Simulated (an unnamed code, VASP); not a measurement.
**One calculation of TePb, two programs**

```
CELL_PARAMETERS angstrom
0.00000 3.26786 3.26786
3.26786 0.00000 3.26786
3.26786 3.26786 0.00000
ATOMIC_POSITIONS crystal
Te 0.50000 0.50000 0.50000
Pb 0.00000 0.00000 0.00000
```

Alike in both runs: task single point; functional PBE; k mesh 8 × 8 × 8; occupations fermi-dirac, width 0.02 eV; non-collinear spin, spin-orbit coupling.

```csv
,VASP,unnamed code
version,VASP 6.6.1,unnamed code
potentials or method,"VASP PAW PBE potentials, release 64 (Te, Pb_d)","plane waves, PAW"
plane-wave cutoff (eV),520,420
valence electrons in the cell,20,30
```

```tsv
	VASP	unnamed code	unnamed code less VASP
pressure (GPa)	0.5	0.5	-0.08
```

The functional is the same, so the differences come from potentials, cutoffs and numerics. VASP's potentials hold 20 valence electrons a cell and the unnamed code's 30, so a difference there can come from the potentials and not from the codes.

Time and hardware:

|  | VASP | unnamed code |
| --- | --- | --- |
| wall time | not given | 6.7 s |
| run on | 1 core | 2 threads |
| processor | Intel Xeon 6975P-C (Granite Rapids) | Intel Xeon Platinum 8375C (Ice Lake) |
| launch command | `mpirun -np 1 vasp_ncl > vasp.out` | `dft run input.yaml --threads 2 --pin off --max-ram 4608MiB --backend cpu --events-out ev --progress --plain --runs-dir out` |

Each time is that of a single run on a host shared with other jobs, which can slow it. A run may also have computed things that aren't shown. The unnamed code was a development build.
